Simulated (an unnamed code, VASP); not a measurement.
# SnSe in VASP and in the unnamed code

The input POSCAR:

```
SnSe
1.0
   11.4200000000      0.0000000000      0.0000000000
    0.0000000000      4.1900000000      0.0000000000
    0.0000000000      0.0000000000      4.4600000000
Sn Se
4 4
Direct
    0.1230000000      0.2500000000      0.0910000000
    0.3770000000      0.7500000000      0.5910000000
    0.6230000000      0.2500000000      0.4090000000
    0.8770000000      0.7500000000      0.9090000000
    0.3570000000      0.2500000000      0.0160000000
    0.1430000000      0.7500000000      0.5160000000
    0.8570000000      0.2500000000      0.4840000000
    0.6430000000      0.7500000000      0.9840000000
```

The input INCAR.step1:

```
SYSTEM = SnSe
  PREC = Accurate
  ENCUT = 520
  EDIFF = 1E-5
  ISMEAR = 0
  SIGMA = 0.01
  LREAL = .False.
  LASPH = .True.
  NELM = 80
  ALGO = Normal
  ISIF = 2
  LWAVE = .True.
  LCHARG = .False.
  GGA = PE
  NBANDS = 50
  KPAR = 4
```

Contents of INCAR.step2:

```
SYSTEM = SnSe
  PREC = Accurate
  ENCUT = 520
  EDIFF = 1E-7
  ISMEAR = 0
  SIGMA = 0.01
  LREAL = .False.
  LASPH = .True.
  NELM = 80
  ALGO = Normal
  ISIF = 2
  LWAVE = .False.
  LCHARG = .False.
  GGA = PE
  LHFCALC = .True.
  HFSCREEN = 0.2079
  PRECFOCK = Fast
  ISTART = 1
  NBANDS = 50
  KPAR = 4
```

The input KPOINTS:

```
Automatic mesh
0
Gamma
  1 4 4
  0 0 0
```

Input for the unnamed code:

```yaml
crystal:
  lattice:
    - [11.42, 0.0, 0.0]
    - [0.0, 4.19, 0.0]
    - [0.0, 0.0, 4.46]
  atoms:
    - { symbol: Sn, position: [0.123, 0.25, 0.091] }
    - { symbol: Sn, position: [0.377, 0.75, 0.591] }
    - { symbol: Sn, position: [0.623, 0.25, 0.409] }
    - { symbol: Sn, position: [0.877, 0.75, 0.909] }
    - { symbol: Se, position: [0.357, 0.25, 0.016] }
    - { symbol: Se, position: [0.143, 0.75, 0.516] }
    - { symbol: Se, position: [0.857, 0.25, 0.484] }
    - { symbol: Se, position: [0.643, 0.75, 0.984] }
scf:
  occupations: { method: fixed }
output:
  forces: false
  stress: false
  eigenvalues: true
  eigenstates:
    kpoints:
      - [0, 0, 0.3]
      - [0, 0, 0.31]
      - [0, 0, 0.32]
      - [0, 0, 0.33]
      - [0, 0, 0.34]
      - [0, 0, 0.35]
      - [0, 0, 0.36]
      - [0, 0, 0.37]
      - [0, 0, 0.38]
      - [0, 0, 0.39]
      - [0, 0, 0.4]
      - [0, 0, 0.41]
      - [0, 0, 0.42]
      - [0, 0, 0.43]
      - [0, 0, 0.44]
      - [0, 0, 0.45]
      - [0, 0, 0.46]
      - [0, 0, 0.47]
      - [0, 0.02, 0.345]
      - [0, 0.04, 0.345]
      - [0, 0.06, 0.345]
      - [0, 0.02, 0.43]
      - [0, 0.04, 0.43]
      - [0, 0.06, 0.43]
      - [0, 0.29, 0]
      - [0, 0.3, 0]
      - [0, 0.31, 0]
      - [0, 0.32, 0]
      - [0, 0.33, 0]
    e_range: [-2.5, 3]
  write_density: true
  write_potential: true
  elf: true
  volumetric_format: npy
kpoints:
  mp_grid: { grid: [1, 4, 4] }
hamiltonian:
  xc: hse06
```

Alike in both runs: task single point; functional HSE06; k mesh 1 × 4 × 4; no spin polarisation.

|  | VASP | unnamed code |
| --- | --- | --- |
| version | VASP 6.6.1 | unnamed code |
| potentials or method | VASP PAW PBE potentials, release 64 (Sn_d, Se) | scalar-relativistic, plane waves, PAW |
| plane-wave cutoff (eV) | 520 | 420 |
| occupations | gaussian, width 0.01 eV | fixed |
| valence electrons in the cell | 80 | 120 |

```tsv
	VASP	unnamed code	unnamed code less VASP
gap on the k mesh at the Fermi level (eV)	1.53	1.53	0.000
least direct gap on the mesh (eV)	1.72	1.72	+0.002
```

VASP's potentials hold 80 valence electrons a cell and the unnamed code's 120, so a difference there can come from the potentials and not from the codes.

The k mesh is coarse, so the values compare programs but aren't converged.

Cost of the runs:

- unnamed code: 166 s of wall time on 8 threads of an Arm Neoverse V2, started by `dft run input.yaml --threads 8 --pin off --max-ram 32768MiB --backend cpu --events-out ev --progress --plain --runs-dir out`.

Each run was timed once on a shared host, so it is rough. A run may also have computed things that aren't shown. The unnamed code was a development build. These times show the scale of the cost.
